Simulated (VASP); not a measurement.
# Ta2C (P1) in VASP: single point with PBEsol

Aim: the single point of Ta2C with PBEsol.

All numbers are computed with VASP 6.6.1; they aren't measurements. Logs are shortened: lines on timing, memory, paths and dates and some standing lists are left out, and cuts for length are marked.

## 1. The cell of the first run

The typed cell holds 3 atoms: a = 3.127 Å, b = 3.062 Å, c = 4.984 Å, α = 90.42°, β = 89.10°, γ = 119.67°.

## 2. Single point, PBEsol

File INCAR:

```
SYSTEM = Ta2C
PREC     = Accurate       ! precision mode
ENCUT    = 700            ! plane-wave cutoff, eV
EDIFF    = 1E-6           ! SCF threshold, eV
ISMEAR   = 0              ! smearing method
SIGMA    = 0.1            ! smearing width, eV
LREAL    = .FALSE.        ! projectors in reciprocal space
LASPH    = .TRUE.         ! aspherical terms in the spheres
NELM     = 120            ! most SCF steps
ALGO     = Normal         ! electronic algorithm
ISIF     = 2              ! what is computed and relaxed
LWAVE    = .FALSE.        ! write WAVECAR
LCHARG   = .TRUE.         ! write CHGCAR
GGA      = PS             ! functional
LELF     = .TRUE.         ! ELF
LVHAR    = .TRUE.       
NBANDS   = 22             ! bands
GGA_COMPAT= .FALSE.
```

File KPOINTS:

```
Automatic mesh
0
G
  1 1 1
  0 0 0
```

File POSCAR:

```
Ta2C
1.0
    3.1269953695      0.0278657459      0.0245225195
   -1.5393652409      2.6471422471     -0.0113915460
    0.0390541105      0.0015993642      4.9840500141
Ta C
2 1
Direct
    0.3181010407      0.6533369423      0.2528364193
    0.6458859567      0.2960974728      0.7394656542
    0.0036776188     -0.0083256325     -0.0027342063
```

Potentials or basis: VASP PAW PBE potentials, release 64 (Ta_sv_GW, C).

On the command line:

```sh
cat potpaw_PBE.64/Ta_sv_GW/POTCAR potpaw_PBE.64/C/POTCAR > POTCAR
mpirun -np 1 vasp_gam > vasp.out
```

OUTCAR:

```text
SYSTEM = Ta2C
   PREC = Accurate
   ENCUT = 700
   EDIFF = 1E-6
   ISMEAR = 0
   LREAL = .FALSE.
   LASPH = .TRUE.
   NELM = 120
   ISIF = 2
   GGA = PS

 ion  position               nearest neighbor table
   1  0.318  0.653  0.253-   3 2.17   3 2.17   3 2.24   2 2.97   2 3.02   2 3.06   2 3.08   2 3.13
                             2 3.16
   2  0.646  0.296  0.739-   3 2.15   3 2.21   3 2.26   1 2.97   1 3.02   1 3.06   1 3.08   1 3.13
                             1 3.16
   3  0.004  0.992  0.997-   2 2.15   1 2.17   1 2.17   2 2.21   1 2.24   2 2.26

  LATTYP: Found a triclinic cell.
 ALAT       =     3.1106927862
 B/A-ratio  =     2.3541019853
 C/A-ratio  =     0.9844145245
 COS(alpha) =     0.0004277760
 COS(beta)  =     0.4867971934
 COS(gamma) =     0.6402341735

  Lattice vectors:

 A1 = (   1.5876301286,   2.6750079930,   0.0131309735)
 A2 = (   4.6755713876,   2.7012743747,  -4.9463965211)
 A3 = (  -1.5393652409,   2.6471422471,  -0.0113915460)

Analysis of symmetry for initial positions (statically):
=====================================================================
 Subroutine PRICEL returns:
 Original cell was already a primitive cell.

 Routine SETGRP: Setting up the symmetry group for a
 triclinic supercell.

 Subroutine GETGRP returns: Found  1 space group operations
 (whereof  1 operations were pure point group operations)
 out of a pool of  2 trial point group operations.

The static configuration has the point symmetry C_1 .

Analysis of symmetry for dynamics (positions and initial velocities):
=====================================================================
 Subroutine PRICEL returns:
 Original cell was already a primitive cell.

 Routine SETGRP: Setting up the symmetry group for a
 triclinic supercell.

 Subroutine GETGRP returns: Found  1 space group operations
 (whereof  1 operations were pure point group operations)
 out of a pool of  2 trial point group operations.

The dynamic configuration has the point symmetry C_1 .

 Subroutine INISYM returns: Found  1 space group operations
 (whereof  1 operations are pure point group operations),
 and found     1 'primitive' translations

----------------------------------------------------------------------------------------

                                     Primitive cell

  volume of cell :      41.4672

  direct lattice vectors                    reciprocal lattice vectors
     3.126995369  0.027865746  0.024522519     0.318167138  0.185009459 -0.002552469
    -1.539365241  2.647142247 -0.011391546    -0.003348308  0.375818359 -0.000094362
     0.039054111  0.001599364  4.984050014    -0.001573099 -0.000051313  0.200652384

  length of vectors
     3.127215678  3.062211160  4.984203279     0.368056168  0.375833286  0.200658557

  position of ions in fractional coordinates (direct lattice)
     0.318101041  0.653336942  0.252836419
     0.645885957  0.296097473  0.739465654
     0.003677619  0.991674368  0.997265794

  ion indices of the primitive-cell ions
   primitive index   ion index
                 1           1
                 2           2
                 3           3

----------------------------------------------------------------------------------------

 KPOINTS: Automatic mesh

Automatic generation of k-mesh.
 Grid dimensions read from file:
 generate k-points for:    1    1    1

 Generating k-lattice:

  Cartesian coordinates                     Fractional coordinates (reciprocal lattice)
     0.318167138  0.185009459 -0.002552469     1.000000000 -0.000000000  0.000000000
    -0.003348308  0.375818359 -0.000094362    -0.000000000  1.000000000  0.000000000
    -0.001573099 -0.000051313  0.200652384     0.000000000  0.000000000  1.000000000

  Length of vectors
     0.368056168  0.375833286  0.200658557

  Shift w.r.t. Gamma in fractional coordinates (k-lattice)
     0.000000000  0.000000000  0.000000000

 Subroutine IBZKPT returns following result:
 ===========================================

 Found      1 irreducible k-points:

 Following reciprocal coordinates:
            Coordinates               Weight
  0.000000  0.000000  0.000000      1.000000
   k-points           NKPTS =      1   k-points in BZ     NKDIM =      1   number of bands    NBANDS=     22
   number of dos      NEDOS =    301   number of ions     NIONS =      3
   total plane-waves  NPLWV =  37632
   dimension x,y,z NGX =    28 NGY =   28 NGZ =   48
   dimension x,y,z NGXF=    56 NGYF=   56 NGZF=   96
   ions per type =               2   1
   NGX,Y,Z   is equivalent  to a cutoff of  14.89, 15.20, 16.01 a.u.
   NGXF,Y,Z  is equivalent  to a cutoff of  29.77, 30.40, 32.02 a.u.
 SYSTEM =  Ta2C
   PREC   = accura    normal or accurate (medium, high low for compatibility)
   ISTART =      0    job   : 0-new  1-cont  2-samecut
   ICHARG =      2    charge: 1-file 2-atom 10-const
   ISPIN  =      1    spin polarized calculation?
   LNONCOLLINEAR =      F non collinear calculations
   LSORBIT =      F    spin-orbit coupling
   LASPH  =      T    aspherical Exc in radial PAW
   ENCUT  =  700.0 eV  51.45 Ry    7.17 a.u.   6.75  6.61 10.75*2*pi/ulx,y,z
   NELM   =    120;   NELMIN=  2; NELMDL= -5     # of ELM steps
   EDIFF  = 0.1E-05   stopping-criterion for ELM
   LREAL  =      F    real-space projection
[... 7 lines left out ...]
   TEBEG  =    0.0;   TEEND  =   0.0 temperature during run
   PSTRESS=    0.0 pullay stress
   NELECT =      30.0000    total number of electrons
   NUPDOWN=      -1.0000    fix difference up-down
   EMIN   =  10.00;   EMAX   =-10.00  energy-range for DOS
   EFERMI =   0.00;   METHOD = LEGACY
   ISMEAR =     0;   SIGMA  =   0.10  broadening in eV -4-tet -1-fermi 0-gaus
   EFERMI_NEDOS =   21; number of points for ismear=-14 and -15
   IALGO  =     38    algorithm
   IMIX   =      4    mixing-type and parameters
     AMIX     =   0.40;   BMIX     =  1.00
     AMIX_MAG =   1.60;   BMIX_MAG =  1.00
  volume/ion in A,a.u.               =      13.82        93.28
  Fermi-wavevector in a.u.,A,eV,Ry     =   1.469649  2.777234 29.386787  2.159868
  Thomas-Fermi vector in A             =   2.585001
   LORBIT       =      0    0 simple, 1 ext, 2 COOP (PROOUT), +10 PAW based schemes
   GGA     = PS    functional components
   LHFCALC =     F    Hartree Fock is set to
   AEXX    =    0.0000 exact exchange contribution
   IVDW    =     0    specifies the selected vdW correction
   LEPSILON=     F    determine dielectric tensor
   LRPA    =     F    only Hartree local field effects (RPA)
 non-spin polarized calculation
 Gauss-broadening in eV      SIGMA  =   0.10
  energy-cutoff  :      700.00
  volume of cell :       41.47
 maximum number of plane-waves:       885
 NGX is ok and might be reduce to    28
   NGX = 13   NGY = 13   NGZ = 21

 number of electron      29.9999999 magnetization

 Free energy of the ion-electron system (eV)
  ---------------------------------------------------
  ext. energy  EPLUGINS =         0.00000000
  ---------------------------------------------------
  free energy    TOTEN  =       -35.42768048 eV

  energy without entropy =      -35.37698422  energy(sigma->0) =      -35.40233235

 E-fermi :  11.7545     XC(G=0): -13.1113

 val. band max:       11.6650294111   @ k =   0.0000   0.0000   0.0000
 cond. band min:      11.8439281608   @ k =   0.0000   0.0000   0.0000
 fundamental gap:      0.1788987496
 Fermi energy:        11.7544785166

 k-point     1 :       0.0000    0.0000    0.0000
  band No.  band energies     occupation
      1     -56.2940      2.00000
      2     -56.1677      2.00000
      3     -23.6126      2.00000
      4     -22.7210      2.00000
      5     -22.5283      2.00000
      6     -22.4480      2.00000
[... 14 lines left out ...]
     21      13.7946      0.00000
     22      18.2255      0.00000

------------------------ aborting loop because EDIFF is reached ----------------------------------------

  FORCE on cell =-STRESS in cart. coord.  units (eV):
  Direction    XX          YY          ZZ          XY          YZ          ZX
  --------------------------------------------------------------------------------------
  -------------------------------------------------------------------------------------
  Total       17.3644149     -3.3483439     16.5724676      5.8382003     -0.8751386      0.1377366
  in kB      670.9123504   -129.3706278    640.3137257    225.5717059    -33.8129044      5.3217561
  external PRESSURE =     393.9518161 kB  Pullay stress =       0.0000000 kB

 VOLUME and BASIS-vectors are now :
 -----------------------------------------------------------------------------
  energy-cutoff  :      700.00
  volume of cell :       41.47
      direct lattice vectors                 reciprocal lattice vectors
     3.126995369  0.027865746  0.024522519     0.318167138  0.185009459 -0.002552469
    -1.539365241  2.647142247 -0.011391546    -0.003348308  0.375818359 -0.000094362
     0.039054111  0.001599364  4.984050014    -0.001573099 -0.000051313  0.200652384

 POSITION                                       TOTAL-FORCE (eV/Angst)
 -----------------------------------------------------------------------------------
     -0.00115      1.73874      1.26051        -0.278508      2.774166     -9.641890
      1.59276      0.80299      3.69800        -0.886727     -2.637973      9.539610
     -1.47610      2.62680      4.95922         1.165235     -0.136193      0.102280
 -----------------------------------------------------------------------------------
    total drift:                                0.000302      0.000470     -0.000320

  FREE ENERGIE OF THE ION-ELECTRON SYSTEM (eV)
  ---------------------------------------------------
  free  energy   TOTEN  =       -35.4276804762 eV

  energy  without entropy=      -35.3769842247  energy(sigma->0) =      -35.40233235
```

It took 12 s on 1 thread of Intel Xeon Platinum 8488C (Sapphire Rapids), shared host; peak memory 0.18 GiB.

Results:

```
Free energy   : -35.4277 eV
Pressure      : 39.4 GPa
Largest force : 10.037 eV/Å
```

Forces in eV/Å, atoms in the order of the input:
```
Ta  -0.279  2.774 -9.642
Ta  -0.887 -2.638  9.540
C    1.165 -0.136  0.102
```

Caveat: the k points lie up to 2.35 Å⁻¹ apart, too coarse for converged energies, forces and pressures; the PAW data sets were made with another functional, which shifts forces and pressure a little; spin-orbit coupling is left out, which moves the levels of the heavy elements.
